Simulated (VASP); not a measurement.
Input of a VASP 6.6.1 run:

INCAR

```
SYSTEM = Sn
  PREC = Accurate
  ENCUT = 500
  EDIFF = 1E-7
  ISMEAR = -1
  SIGMA = 0.1
  LREAL = .False.
  LASPH = .True.
  NELM = 120
  ALGO = Normal
  ISIF = 3
  LWAVE = .False.
  LCHARG = .False.
  GGA = PS
  IBRION = 2
  NSW = 80
  EDIFFG = -0.05
  GGA_COMPAT = .False.
  NELMIN = 4
```

The input KPOINTS:

```
regular mesh
0
Gamma
  10 10 10
  0 0 0
```

File POSCAR:

```
Sn
1.0
   -1.8946520000      1.8946520000      1.8946520000
    1.8946520000     -1.8946520000      1.8946520000
    1.8946520000      1.8946520000     -1.8946520000
Sn
1
Direct
    0.0000000000      0.0000000000      0.0000000000
```

Potentials or basis: VASP PAW PBE potentials, release 64 (Sn_d).

Launch:

```sh
$ cat potpaw_PBE.64/Sn_d/POTCAR > POTCAR
$ mpirun -np 1 vasp_std > vasp.out
```

(1) Estimate the relaxed volume.

(2) Estimate the relaxed cell.

(3) What does it give for the band gap on the k mesh?

(4) What does it give for the space group after relaxing (to 0.1 Å)?

Answers

(1) 26.03 Å³/atom.

(2) a = 3.234 Å, b = 3.234 Å, c = 3.234 Å, α = 109.47°, β = 109.47°, γ = 109.47°.

(3) zero (bands 7 and 8 overlap by 10.77 eV).

(4) Im-3m (No. 229).

Caveat: the PAW data sets were made with another functional, which shifts forces and pressure a little; spin-orbit coupling is left out, which moves the levels of the heavy elements.

The PBEsol cell relaxation behind this needed 16 s of wall time on one MPI rank of Intel Xeon 8481C. The host was shared with other jobs, which can slow a run.
